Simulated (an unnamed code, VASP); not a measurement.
# Zn2N: VASP beside the unnamed code

The input INCAR:

```
SYSTEM = Zn2N
PREC = Accurate
ENCUT = 600
EDIFF = 1E-6
ISMEAR = 0
SIGMA = 0.1
LREAL = .FALSE.
LASPH = .TRUE.
NELM = 200
ALGO = Normal
ISIF = 2
LWAVE = .FALSE.
LCHARG = .FALSE.
ISPIN = 2
MAGMOM = 0 0 1
LORBIT = 11
GGA = PE
NBANDS = 26
GGA_COMPAT = .FALSE.
```

KPOINTS

```
regular mesh
0
G
  6 6 6
  0 0 0
```

Contents of POSCAR:

```
Zn2N
1.0
    0.0000000000      2.5791918500      2.5791918500
    2.5791918500      0.0000000000      2.5791918500
    2.5791918500      2.5791918500      0.0000000000
Zn N
2 1
Direct
    0.2500000000      0.2500000000      0.2500000000
    0.7500000000      0.7500000000      0.7500000000
    0.0000000000      0.0000000000      0.0000000000
```

Input for the unnamed code:

```yaml
crystal:
  lattice:
    - [0.0, 2.57919185, 2.57919185]
    - [2.57919185, 0.0, 2.57919185]
    - [2.57919185, 2.57919185, 0.0]
  atoms:
    - { symbol: Zn, position: [0.25, 0.25, 0.25] }
    - { symbol: Zn, position: [0.75, 0.75, 0.75] }
    - { symbol: "N", position: [0.0, 0.0, 0.0], spin: 1.0 }
basis:
  ecutwfc: 420
kpoints:
  mp_grid: { grid: [6, 6, 6] }
hamiltonian:
  xc: pbe
scf:
  occupations: { method: gaussian, width: 0.1 }
  lower_state_search: "off"
output:
  forces: true
  stress: true
  eigenvalues: true
  populations: true
magnetization:
  spin_polarized: true
```

Change from the starting cell: species swapped into the GdH2 type (Fm-3m, No. 225).

Alike in both runs: task single point; functional PBE; k mesh 6 × 6 × 6; occupations gaussian, width 0.1 eV; collinear spin.

|  | VASP | unnamed code |
| --- | --- | --- |
| version | VASP 6.6.1 | unnamed code |
| potentials or method | VASP PAW PBE potentials, release 64 (Zn, N), cutoff 600 eV | scalar-relativistic, plane waves, PAW |
| valence electrons in the cell | 29 | 29 |

VASP gave:

```
gap on the k mesh at the Fermi level (eV) : none
pressure (GPa)                            : 15.1
net moment per atom (μB)                  : 0.00
```

Task: What did the unnamed code give for the same quantities?

Result: gap on the k mesh at the Fermi level (eV): none; pressure (GPa): 14.5; net moment per atom (μB): 0.00.

A gap of «none» marks a metal or a gap that the smearing closes. The unnamed code's warnings: seeded moment not kept.

Run times:

|  | VASP | unnamed code |
| --- | --- | --- |
| wall time | not given | 3 s |
| run on | 1 core | 1 thread |
| processor | Intel Xeon Platinum 8259CL (Skylake/Cascade Lake) | Arm Neoverse V1 |
| launch command | `mpirun -np 1 vasp_std > vasp.out` | `dft run input.yaml --threads 1 --pin off --max-ram 2048MiB --backend cpu --events-out ev --progress --plain --runs-dir out` |

Each run was timed once on a host shared with other jobs, which can slow it. A time includes anything else that the run computed. The unnamed code was a development build.
